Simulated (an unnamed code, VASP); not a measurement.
**Two plane-wave programs on Zr3BC4**

```
Zr B C
1.0
    -3.09833    3.09833    3.09833
     3.09833   -3.09833    3.09833
     3.09833    3.09833   -3.09833
Zr B C
3 1 4
Direct
  0.00000 0.50000 0.50000
  0.50000 0.00000 0.50000
  0.50000 0.50000 0.00000
  0.00000 0.00000 0.00000
  0.36000 0.36000 0.36000
  0.64000 0.00000 0.00000
  0.00000 0.00000 0.64000
  0.00000 0.64000 0.00000
```

Change from the starting cell: species swapped into the TaTl3S4 type (I-43m, No. 217).

Alike in both runs: task single point; functional PBE; k mesh 4 × 4 × 4; occupations gaussian, width 0.1 eV; no spin polarisation.

```csv
,VASP,unnamed code
version,VASP 6.6.1,unnamed code
potentials or method,"VASP PAW PBE potentials, release 64 (Zr_sv, B, C), cutoff 600 eV","scalar-relativistic, plane waves, PAW"
valence electrons in the cell,55,55
```

```csv
,VASP,unnamed code,unnamed code less VASP
gap on the k mesh at the Fermi level (eV),none,none,-
rms of the force components (eV/Å),0.457,0.458,+0.0007
```

Atom by atom the forces differ by 0.001 eV/Å (rms over components). A gap of «none» marks a metal or a gap that the smearing closes.

Cost of the runs:

|  | VASP | unnamed code |
| --- | --- | --- |
| wall time | not given | 2.9 s |
| run on | 1 core | 1 thread |
| processor | Intel Xeon Platinum 8488C (Sapphire Rapids) | Arm Neoverse V1 |
| launch command | `mpirun -np 1 vasp_std > vasp.out` | `dft run input.yaml --threads 1 --pin off --max-ram 2048MiB --backend cpu --events-out ev --progress --plain --runs-dir out` |

Each run was timed once on a host shared with other jobs, which can slow it. A run may also have computed things that aren't shown. The unnamed code was a development build. These times show the scale of the cost.
